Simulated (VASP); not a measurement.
The system is HfSi2B4.

```
Hf Si B
1.0
     4.21330    0.00000    0.00000
    -2.10665    3.64882    0.00000
     0.00000    0.00000    5.85796
Hf Si B
1 2 4
Direct
  0.00000 0.00000 0.50000
  0.33333 0.66667 0.50000
  0.66667 0.33333 0.50000
  0.35011 0.00000 0.00000
  0.00000 0.35011 0.00000
  0.64989 0.64989 0.00000
  0.00000 0.00000 0.00000
```

The cell was generated, and may not be a known phase.

* Program: VASP 6.6.1
* Task: relaxation of cell and atoms
* Functional: PBE
* Potentials or basis: VASP PAW PBE potentials, release 64 (Hf_pv, Si, B)
* Cutoff: 500 eV
* k mesh: 5 × 5 × 3
* Occupations: gaussian, width 0.2 eV
* Spin: no spin polarisation

At the start: pressure 20.8 GPa; volume 12.87 Å³/atom.

Q: How do energy, volume and symmetry change on relaxing?

A: Over 16 steps the energy falls by 760.4 meV/atom and the volume is 11.83 Å³/atom (-8.0 %); space group P-62m (No. 189, to 0.1 Å) before and after.

The path:
| step | energy change (eV) | largest force (eV/Å) | pressure (GPa) | volume (Å³) |
| --- | --- | --- | --- | --- |
| 1 | 0.0000 | 5.1001 | 20.80 | 90.06 |
| 2 | -0.8041 | 1.9649 | -21.82 | 111.90 |
| 3 | -2.4039 | 0.5234 | -9.77 | 100.60 |
| 4 | -2.4105 | 0.3910 | -8.85 | 100.11 |
| 5 | -3.3636 | 0.6099 | -8.19 | 92.25 |
| 6 | -3.8269 | 1.7475 | 25.14 | 68.56 |
| 7 | -4.2564 | 1.1241 | -3.18 | 82.67 |
| 8 | -4.4080 | 1.5592 | 2.63 | 78.26 |
| 9 | -4.4653 | 1.7334 | 11.88 | 73.41 |
| 10 | -4.4757 | 1.7184 | 6.15 | 76.18 |
| 11 | -4.8859 | 1.3305 | 7.87 | 75.68 |
| 12 | -4.8908 | 1.3574 | 7.67 | 75.73 |
| 13 | -5.2348 | 0.7948 | 1.11 | 80.44 |
| 14 | -5.3044 | 0.3852 | -2.24 | 83.79 |
| 15 | -5.3182 | 0.2057 | 1.15 | 82.35 |
| 16 | -5.3230 | 0.0025 | -0.02 | 82.83 |

Final structure:
```cif
data_structure
_symmetry_space_group_name_H-M 'P 1'
_symmetry_Int_Tables_number 1
_cell_length_a 4.7894
_cell_length_b 4.7894
_cell_length_c 4.1694
_cell_angle_alpha 90.000
_cell_angle_beta 90.000
_cell_angle_gamma 120.000
_cell_volume 82.83
loop_
_atom_site_label
_atom_site_type_symbol
_atom_site_fract_x
_atom_site_fract_y
_atom_site_fract_z
_atom_site_occupancy
Hf1 Hf 0.00000 0.00000 0.50000 1
Si1 Si 0.33333 0.66667 0.50000 1
Si2 Si 0.66667 0.33333 0.50000 1
B1 B 0.34555 0.00000 0.00000 1
B2 B 0.00000 0.34555 0.00000 1
B3 B 0.65445 0.65445 0.00000 1
B4 B 0.00000 0.00000 0.00000 1
```

Caveat: a cell axis changed by over 15 % at a fixed basis, so the end point is rough.

The PBE cell relaxation behind this (7 atoms in its input) took 4.4 min on one MPI rank of Intel Xeon 8481C. Command: `mpirun -np 1 vasp_std > vasp.out`. The host was shared, so the time is rough.
